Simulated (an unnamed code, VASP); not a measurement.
One calculation of MnHg, two programs

Contents of INCAR:

```
PREC     = Accurate       # precision mode
ENCUT    = 520            # plane-wave cutoff, eV
EDIFF    = 1E-6           # SCF threshold, eV
ISMEAR   = -1             # smearing method
SIGMA    = 0.08           # smearing width, eV
LREAL    = False          # projectors in reciprocal space
LASPH    = True           # aspherical terms in the spheres
NELM     = 150            # most SCF steps
ALGO     = Normal         # electronic algorithm
ISIF     = 2              # what is computed and relaxed
LWAVE    = False          # write WAVECAR
LCHARG   = False          # write CHGCAR
ISPIN    = 2              # spin polarisation
MAGMOM   = 4 0            # initial moments
LORBIT   = 11             # projections on sites
LMAXMIX  = 4              # l up to which the mixer works
GGA      = PE             # functional
NBANDS   = 24             # bands
```

The input KPOINTS:

```
Automatic mesh
0
Gamma
  11 11 11
```

POSCAR

```
MnHg
1.0
    3.3369542822      0.0000000000      0.0000000000
    0.0000000000      3.3369542822      0.0000000000
    0.0000000000      0.0000000000      3.3369542822
Mn Hg
1 1
Direct
    0.5000000000      0.5000000000      0.5000000000
    0.0000000000      0.0000000000      0.0000000000
```

Input for the unnamed code:

```yaml
crystal:
  lattice:
    - [3.3369542822, 0.0, 0.0]
    - [0.0, 3.3369542822, 0.0]
    - [0.0, 0.0, 3.3369542822]
  atoms:
    - { symbol: Mn, position: [0.5, 0.5, 0.5], spin: 4.0 }
    - { symbol: Hg, position: [0.0, 0.0, 0.0] }
magnetization:
  spin_polarized: true
kpoints:
  mp_grid: { grid: [11, 11, 11] }
scf:
  occupations: { method: fermi_dirac, width: 0.08 }
hamiltonian:
  xc: pbe
  pseudopotentials: { kind: all_electron, lapw: { basis_error: 0.00025 } }
output:
  forces: true
  stress: true
  eigenvalues: true
```

Change from the starting cell: volume scaled by 1.02.

Alike in both runs: task single point; functional PBE; k mesh 11 × 11 × 11; occupations fermi-dirac, width 0.08 eV; collinear spin.

|  | VASP | unnamed code |
| --- | --- | --- |
| version | VASP 6.6.1 | unnamed code |
| potentials or method | VASP PAW PBE potentials, release 64 (Mn_pv, Hg), cutoff 520 eV | all-electron LAPW, scalar-relativistic |

|  | VASP | unnamed code | unnamed code less VASP |
| --- | --- | --- | --- |
| pressure (GPa) | -0.5 | -0.9 | -0.37 |
| net moment per atom (μB) | 1.98 | 1.98 | -0.001 |
| size of the moment on the site where the two differ most (μB) | 3.87 | 3.99 | +0.120 |

Site moments also hang on the region over which each program counts them. The unnamed code ran all-electron here, and VASP with PAW potentials.

Neither program's run includes spin-orbit coupling.
